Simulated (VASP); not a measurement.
MgIn2N2: single point with BLYP+U

The system is MgIn2N2.

```
Mg In N
1.0
     1.67015    0.96426    7.77249
    -1.67015    0.96426    7.77249
     0.00000   -1.92852    7.77249
Mg In N
1 2 2
Direct
  0.00000 0.00000 0.00000
  0.43901 0.43901 0.43901
  0.56099 0.56099 0.56099
  0.27728 0.27728 0.27728
  0.72272 0.72272 0.72272
```

```
Program                : VASP 6.6.1
Task                   : single point
Functional             : BLYP
Potentials or basis    : VASP PAW PBE potentials, release 64 (Mg, In_d, N)
Cutoff                 : 600 eV
k mesh                 : 2 × 2 × 2
Occupations            : gaussian, width 0.1 eV
Spin                   : no spin polarisation
Hubbard terms          : In d U = 1.6 eV
Dipole correction      : no
Further INCAR settings : ALGO = Normal; EDIFF = 1e-06; NBANDS = 27
```

```json
{
 "Pressure": "3.4 GPa",
 "Largest force": "0.547 eV/Å",
 "Band gap on the k mesh": "0.11 eV"
}
```

Forces on the atoms (eV/Å):
```
Mg   0.000  0.000  0.000
In   0.000  0.000  0.471
In   0.000  0.000 -0.471
N    0.000  0.000  0.547
N    0.000  0.000 -0.547
```

Stress tensor (GPa, compression positive):
```
 6.39  0.00  0.00
 0.00  6.39  0.00
 0.00  0.00 -2.72
```

Levels at points of the mesh, in eV from the valence-band top:
| k point | band 15 | band 16 | band 17 | band 18 | band 19 | band 20 | band 21 | band 22 | band 23 | band 24 |
| --- | --- | --- | --- | --- | --- | --- | --- | --- | --- | --- |
| (0.00, 0.00, 0.00) | -2.21 | -0.59 | -0.59 | -0.31 | -0.31 | 1.96 | 3.08 | 5.64 | 8.74 | 8.74 |
| (0.50, 0.00, 0.00) | -3.16 | -2.53 | -1.63 | -1.30 | -0.68 | 2.26 | 2.56 | 3.57 | 6.55 | 7.48 |
| (0.50, 0.50, 0.00) | -2.72 | -2.21 | -1.71 | -1.56 | -1.19 | 1.33 | 3.55 | 4.37 | 6.18 | 7.23 |
| (0.50, 0.50, 0.50) | -0.61 | -0.61 | -0.28 | -0.28 | 0.00 | 0.11 | 3.46 | 6.09 | 9.03 | 9.03 |

Eigenvalues of the final occupation matrices:
| site | spin | trace | eigenvalues |
| --- | --- | --- | --- |
| site 2 d | 1 | 4.99 | 0.99 0.99 0.99 1.01 1.01 |
| site 2 d | 2 | 4.99 | 0.99 0.99 0.99 1.01 1.01 |
| site 3 d | 1 | 4.99 | 0.99 0.99 0.99 1.01 1.01 |
| site 3 d | 2 | 4.99 | 0.99 0.99 0.99 1.01 1.01 |

It took 3.1 min on 1 thread of Intel Xeon 8481C (shared host), peak memory 0.53 GiB.

Caveat: the k points lie up to 1.09 Å⁻¹ apart, too coarse for converged energies, forces and pressures; the PAW data sets were made with another functional, which shifts forces and pressure a little; spin-orbit coupling is left out, which moves the levels of the heavy elements. A k mesh can miss the band edges.
